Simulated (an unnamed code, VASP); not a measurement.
# One calculation of CdSe, two programs

```
Cd Se
1.0
     0.00000    3.07027    3.07027
     3.07027    0.00000    3.07027
     3.07027    3.07027    0.00000
Cd Se
1 1
Direct
  0.00000 0.00000 0.00000
  0.75000 0.75000 0.75000
```

Alike in both runs: task single point; functional PBEsol; k mesh 8 × 8 × 8; occupations gaussian, width 0.05 eV; no spin polarisation.

```csv
,VASP,unnamed code
version,VASP 6.6.1,unnamed code
potentials or method,"VASP PAW PBE potentials, release 64 (Cd, Se)","scalar-relativistic, plane waves, PAW"
plane-wave cutoff (eV),500,420
valence electrons in the cell,18,36
```

|  | VASP | unnamed code | unnamed code less VASP |
| --- | --- | --- | --- |
| gap on the k mesh at the Fermi level (eV) | 0.43 | 0.43 | -0.001 |
| pressure (GPa) | -1.1 | -1.4 | -0.29 |

VASP's potentials were made for PBE, not for PBEsol. VASP's potentials hold 18 valence electrons a cell and the unnamed code's 36, so a difference there can come from the potentials and not from the codes.

Time and hardware:

|  | VASP | unnamed code |
| --- | --- | --- |
| wall time | not given | 28 s |
| run on | 1 core | 1 thread |
| processor | AMD EPYC 7571 | Arm Neoverse N1 |
| launch command | `mpirun -np 1 vasp_std > vasp.out` | `dft run input.yaml --threads 1 --pin off --max-ram 2560MiB --backend cpu --events-out ev --progress --plain --runs-dir out` |

Each time is that of a single run on a shared host, so it is rough. A run may also have computed things that aren't shown. The unnamed code was a development build.
